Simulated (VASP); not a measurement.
Yb: single point with PBE

Crystal: Yb.

```xyz
1
Lattice="0.0000 2.7431 2.7431 2.7431 0.0000 2.7431 2.7431 2.7431 0.0000" Properties=species:S:1:pos:R:3 pbc="T T T"
Yb    0.0000    0.0000    0.0000
```

* Program: VASP 6.6.1
* Task: single point
* Functional: PBE
* Potentials or basis: VASP PAW PBE potentials, release 64 (Yb)
* Cutoff: 600 eV
* k mesh: 11 × 11 × 11
* Occupations: fermi-dirac, width 0.3 eV
* Spin: no spin polarisation
* Dipole correction: no
* Further INCAR settings: ALGO = Normal; EDIFF = 1e-06; NBANDS = 18

```
Pressure : -8.3 GPa
```

Levels at points of the mesh, in eV from the Fermi level:
```
           k point  band 9  band 10  band 11  band 12  band 13  band 14  band 15  band 16
(0.00, 0.00, 0.00)   -1.17    -1.10    -1.10    -1.10     2.62     2.62     2.62     4.42
```

Wall time 51 s on 1 thread of Intel Xeon 8481C, with other jobs on the host, peak memory 0.22 GiB.

Caveat: the cell stands under tension; so wide a smearing shifts energies and pressures; spin-orbit coupling is left out, which moves the levels of the heavy elements. Spin polarisation is off, so any magnetic state and its effect on volume and gap are missing.
